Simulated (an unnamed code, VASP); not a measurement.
## TiPt3 in VASP and in the unnamed code

File INCAR:

```
  PREC = Accurate
  ENCUT = 500
  EDIFF = 1E-6
  ISMEAR = 0
  SIGMA = 0.1
  LREAL = False
  LASPH = True
  NELM = 120
  ALGO = Normal
  ISIF = 2
  LWAVE = False
  LCHARG = False
  GGA = PE
  NBANDS = 29
  GGA_COMPAT = False
```

Contents of KPOINTS:

```
Automatic mesh
0
Gamma
  6 6 6
```

Contents of POSCAR:

```
TiPt3
1.0
    3.8970000000      0.0000000000      0.0000000000
    0.0000000000      3.8970000000      0.0000000000
    0.0000000000      0.0000000000      3.8970000000
Ti Pt
1 3
Direct
    0.0000000000      0.0000000000      0.0000000000
    0.0000000000      0.5000000000      0.5000000000
    0.5000000000      0.0000000000      0.5000000000
    0.5000000000      0.5000000000      0.0000000000
```

Input for the unnamed code:

```yaml
crystal:
  lattice:
    - [3.897, 0.0, 0.0]
    - [0.0, 3.897, 0.0]
    - [0.0, 0.0, 3.897]
  atoms:
    - { symbol: Ti, position: [0.0, 0.0, 0.0] }
    - { symbol: Pt, position: [0.0, 0.5, 0.5] }
    - { symbol: Pt, position: [0.5, 0.0, 0.5] }
    - { symbol: Pt, position: [0.5, 0.5, 0.0] }
basis:
  ecutwfc: 420
kpoints:
  mp_grid: { grid: [6, 6, 6] }
hamiltonian:
  xc: pbe
scf:
  occupations: { method: gaussian, width: 0.1 }
output:
  forces: true
  stress: true
  eigenvalues: true
```

Alike in both runs: task single point; functional PBE; k mesh 6 × 6 × 6; occupations gaussian, width 0.1 eV; no spin polarisation.

|  | VASP | unnamed code |
| --- | --- | --- |
| version | VASP 6.6.1 | unnamed code |
| potentials or method | VASP PAW PBE potentials, release 64 (Ti_sv, Pt) | scalar-relativistic, plane waves, PAW |
| plane-wave cutoff (eV) | 500 | 420 |
| valence electrons in the cell | 42 | 66 |

```csv
,VASP,unnamed code,unnamed code less VASP
gap on the k mesh at the Fermi level (eV),none,none,-
pressure (GPa),9.7,10.1,+0.38
```

A gap of «none» marks a metal or a gap that the smearing closes. VASP's potentials hold 42 valence electrons a cell and the unnamed code's 66, so a difference there can come from the potentials and not from the codes.

Spin-orbit coupling is off throughout.

Run times:

- unnamed code: 2.8 s of wall time on 1 thread of an Arm Neoverse V1, started by `dft run input.yaml --threads 1 --pin off --max-ram 2560MiB --backend cpu --events-out ev --progress --plain --runs-dir out`.

Each time is that of a single run on a shared host, so it is rough. A time includes anything else that the run computed. The unnamed code was a development build.
